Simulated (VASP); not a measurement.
Input of a VASP 6.6.1 run:

INCAR

```
SYSTEM = V
ALGO = Normal
EDIFF = 1E-7
ENCUT = 520
GGA = PE
ISIF = 2
ISMEAR = -1
ISPIN = 2
LASPH = .True.
LCHARG = .True.
LELF = .True.
LMAXMIX = 4
LORBIT = 11
LREAL = .False.
LVHAR = .True.
LWAVE = .False.
MAGMOM = 1.5
NBANDS = 16
NELM = 150
PREC = Accurate
SIGMA = 0.03
```

Contents of KPOINTS:

```
k-points
0
Gamma
  19 19 19
  0 0 0
```

Contents of POSCAR:

```
V
1.0
   -1.5130000000      1.5130000000      1.5583900000
    1.5130000000     -1.5130000000      1.5583900000
    1.5130000000      1.5130000000     -1.5583900000
V
1
Direct
    0.0000000000      0.0000000000      0.0000000000
```

Potentials or basis: VASP PAW PBE potentials, release 64 (V_sv).

Launch:

```sh
$ cat potpaw_PBE.64/V_sv/POTCAR > POTCAR
$ mpirun -np 1 vasp_std > vasp.out
```

(1) Predict the pressure.

(2) Estimate the net moment.

Answers

(1) -9.4 GPa.

(2) 0.00 μB per cell.

Caveat: the cell differs from its parent crystal (zz strain of +3 %); the cell stands under tension; the moments typed at the start vanished in this run.

Run time: the PBE single point behind this took 1.9 min of wall time on one MPI rank of Intel Xeon Platinum 8559C (Emerald Rapids). The host was shared, so the time is rough.
